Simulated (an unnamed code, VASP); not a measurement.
## One calculation of CoMo, two programs

The input INCAR:

```
PREC = Accurate ; ENCUT = 690
EDIFF = 1E-6 ; ISMEAR = -1
SIGMA = 0.05 ; LREAL = F
LASPH = T ; NELM = 120
ALGO = Normal ; ISIF = 2
LWAVE = F ; LCHARG = T
LELF = T ; LVHAR = T
NBANDS = 22 ; GGA_COMPAT = F
```

Contents of KPOINTS:

```
Automatic mesh
0
Gamma
  14 14 8
```

File POSCAR:

```
CoMo
1.0
    2.5017494545      0.0000000000      0.0000000000
   -1.2508747272      2.1665785815      0.0000000000
    0.0000000000      0.0000000000      3.8837269186
Co Mo
1 1
Direct
    0.6666666667      0.3333333333      0.5000000000
    0.3333333333      0.6666666667      0.0000000000
```

Input for the unnamed code:

```yaml
crystal:
  lattice:
    - [2.5017494545, 0.0, 0.0]
    - [-1.2508747272, 2.1665785815, 0.0]
    - [0.0, 0.0, 3.8837269186]
  atoms:
    - { symbol: Co, position: [0.6666666667, 0.3333333333, 0.5] }
    - { symbol: Mo, position: [0.3333333333, 0.6666666667, 0.0] }
kpoints:
  mp_grid: { grid: [14, 14, 8] }
scf:
  occupations: { method: fermi_dirac, width: 0.05 }
hamiltonian:
  xc: lda
  pseudopotentials: { kind: paw }
output:
  forces: true
  stress: true
  eigenvalues: true
  write_density: true
  write_potential: true
  elf: true
  volumetric_format: npy
```

Change from the starting cell: volume scaled by 0.8, no spin polarisation, PAW files.

Alike in both runs: task single point; functional LDA; k mesh 14 × 14 × 8; occupations fermi-dirac, width 0.05 eV; no spin polarisation.

|  | VASP | unnamed code |
| --- | --- | --- |
| version | VASP 6.6.1 | unnamed code |
| potentials or method | VASP PAW LDA potentials, release 64 (Co_sv, Mo_sv) | PAW with the unnamed code's default frozen-core files, scalar-relativistic |
| plane-wave cutoff (eV) | 690 | 420 |
| valence electrons in the cell | 31 | 31 |

```csv
,VASP,unnamed code,unnamed code less VASP
pressure (GPa),69.2,67.8,-1.32
"traceless stress, the component that is largest in VASP (GPa)",1.86,2.30,+0.440
```

LDA's correlation is that of Perdew and Zunger in VASP and of Perdew and Wang (1992) in the unnamed code. Both programs put the cell under a high pressure, so it lies far from rest at this level.

Noted on VASP's run: the cell as given lies far from equilibrium.

How long it took:

- unnamed code: 3.8 s of wall time on 1 thread of an Intel Xeon 6975P-C (Granite Rapids), started by `dft run input.yaml --threads 1 --pin off --max-ram 3072MiB --backend cpu --events-out ev --progress --plain --runs-dir out`.

Each run was timed once on a shared host, so it is rough. A time includes anything else that the run computed. The unnamed code was a development build. These times show the scale of the cost.
